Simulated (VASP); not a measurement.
Input of a VASP 6.6.1 run:

The input INCAR:

```
PREC = Accurate
ENCUT = 500
EDIFF = 1E-6
ISMEAR = 0
SIGMA = 0.02
LREAL = F
LASPH = T
NELM = 120
ALGO = Normal
ISIF = 2
LWAVE = F
LCHARG = F
GGA = PE
NBANDS = 16
GGA_COMPAT = F
```

KPOINTS

```
regular mesh
0
Gamma
  12 12 12
```

POSCAR

```
GaAs
1.0
    0.0000000000      2.8350000000      2.8350000000
    2.8350000000      0.0000000000      2.8350000000
    2.8350000000      2.8350000000      0.0000000000
Ga As
1 1
Direct
    0.0000000000      0.0000000000      0.0000000000
    0.2500000000      0.2500000000      0.2500000000
```

Potentials or basis: VASP PAW PBE potentials, release 64 (Ga_d, As).

Launch:

```console
$ cat potpaw_PBE.64/Ga_d/POTCAR potpaw_PBE.64/As/POTCAR > POTCAR
$ mpirun -np 1 vasp_std > vasp.out
```

(1) What does it give for the band gap on the k mesh?

(2) What does it give for the pressure?

Results:

(1) 0.46 eV.

(2) 2.8 GPa.

Caveat: semilocal functionals underestimate gaps, and a narrow one can read as zero.

The PBE single point behind this (2 atoms in its input) needed 61 s of wall time on one MPI rank of Intel Xeon 8481C. The host was shared, so the time is rough.
